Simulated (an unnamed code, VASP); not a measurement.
## Na2S: VASP beside the unnamed code

The input INCAR:

```
SYSTEM = Na2S
PREC     = Accurate       ! precision mode
ENCUT    = 500            ! plane-wave cutoff, eV
EDIFF    = 1E-6           ! SCF threshold, eV
ISMEAR   = 0              ! smearing method
SIGMA    = 0.05           ! smearing width, eV
LREAL    = .False.        ! projectors in reciprocal space
LASPH    = .True.         ! aspherical terms in the spheres
NELM     = 120            ! most SCF steps
ALGO     = Normal         ! electronic algorithm
ISIF     = 2              ! what is computed and relaxed
LWAVE    = .False.        ! write WAVECAR
LCHARG   = .True.         ! write CHGCAR
GGA      = PE             ! functional
LELF     = .True.         ! ELF
LVHAR    = .True.       
NBANDS   = 17             ! bands
GGA_COMPAT= .False.
```

File KPOINTS:

```
Automatic mesh
0
Gamma
  6 6 6
  0 0 0
```

POSCAR

```
Na2S
1.0
    0.0000000000      3.3935200000      3.1324800000
    3.3935200000      0.0000000000      3.1324800000
    3.3935200000      3.3935200000      0.0000000000
Na S
2 1
Direct
    0.2500000000      0.2500000000      0.2500000000
    0.7500000000      0.7500000000      0.7500000000
    0.0000000000      0.0000000000      0.0000000000
```

Input for the unnamed code:

```yaml
crystal:
  lattice:
    - [0.0, 3.39352, 3.13248]
    - [3.39352, 0.0, 3.13248]
    - [3.39352, 3.39352, 0.0]
  atoms:
    - { symbol: Na, position: [0.25, 0.25, 0.25] }
    - { symbol: Na, position: [0.75, 0.75, 0.75] }
    - { symbol: S, position: [0.0, 0.0, 0.0] }
basis:
  ecutwfc: 420
kpoints:
  mp_grid: { grid: [6, 6, 6] }
hamiltonian:
  xc: pbe
scf:
  occupations: { method: gaussian, width: 0.05 }
output:
  forces: true
  stress: true
  eigenvalues: true
  write_density: true
  write_potential: true
  elf: true
  volumetric_format: npy
```

Change from the starting cell: strain +0.040 along x and y, -0.040 along z, atoms carried along.

Alike in both runs: task single point; functional PBE; k mesh 6 × 6 × 6; occupations gaussian, width 0.05 eV; no spin polarisation.

|  | VASP | unnamed code |
| --- | --- | --- |
| version | VASP 6.6.1 | unnamed code |
| potentials or method | VASP PAW PBE potentials, release 64 (Na_pv, S) | scalar-relativistic, plane waves, PAW |
| plane-wave cutoff (eV) | 500 | 420 |
| valence electrons in the cell | 20 | 24 |

|  | VASP | unnamed code | unnamed code less VASP |
| --- | --- | --- | --- |
| gap on the k mesh at the Fermi level (eV) | 2.28 | 2.28 | +0.001 |
| least direct gap on the mesh (eV) | 2.28 | 2.28 | +0.001 |
| pressure (GPa) | -0.5 | -0.5 | 0.00 |
| traceless stress, the component that is largest in VASP (GPa) | 1.96 | 1.96 | 0.000 |

VASP's potentials hold 20 valence electrons a cell and the unnamed code's 24, so a difference there can come from the potentials and not from the codes.

Cost of the runs:

- unnamed code: 2.3 s of wall time on 1 thread of an Arm Neoverse V2, started by `dft run input.yaml --threads 1 --pin off --max-ram 2560MiB --backend cpu --events-out ev --progress --plain --runs-dir out`.

Each time is that of a single run on a shared host, so it is rough. A time includes anything else that the run computed. The unnamed code was a development build.
